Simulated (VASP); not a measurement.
TaTe: single point with PBE

TaTe:

```
Ta Te
1.0
     3.61695    0.00000    0.00000
     0.00000    3.61695    0.00000
     0.00000    0.00000    3.61695
Ta Te
1 1
Direct
  0.00000 0.00000 0.00000
  0.50000 0.50000 0.50000
```

```
Program             : VASP 6.6.1
Task                : single point
Functional          : PBE
Potentials or basis : VASP PAW PBE potentials, release 64 (Ta_pv, Te)
Cutoff              : 500 eV
k mesh              : 7 × 7 × 7
Occupations         : gaussian, width 0.029 eV
Spin                : no spin polarisation
```

* Pressure: -16.6 GPa

Levels at points of the mesh, in eV from the Fermi level:
```
           k point  band 5  band 6  band 7  band 8  band 9  band 10  band 11  band 12
(0.00, 0.00, 0.00)   -2.26   -2.26   -1.60   -1.60   -1.60     0.43     1.02     1.02
```

It took 9.2 s on 1 thread of AMD EPYC 9R14 (Zen 4), on a shared host, peak memory 0.13 GiB.

Caveat: spin-orbit coupling is left out, which moves the levels of the heavy elements.
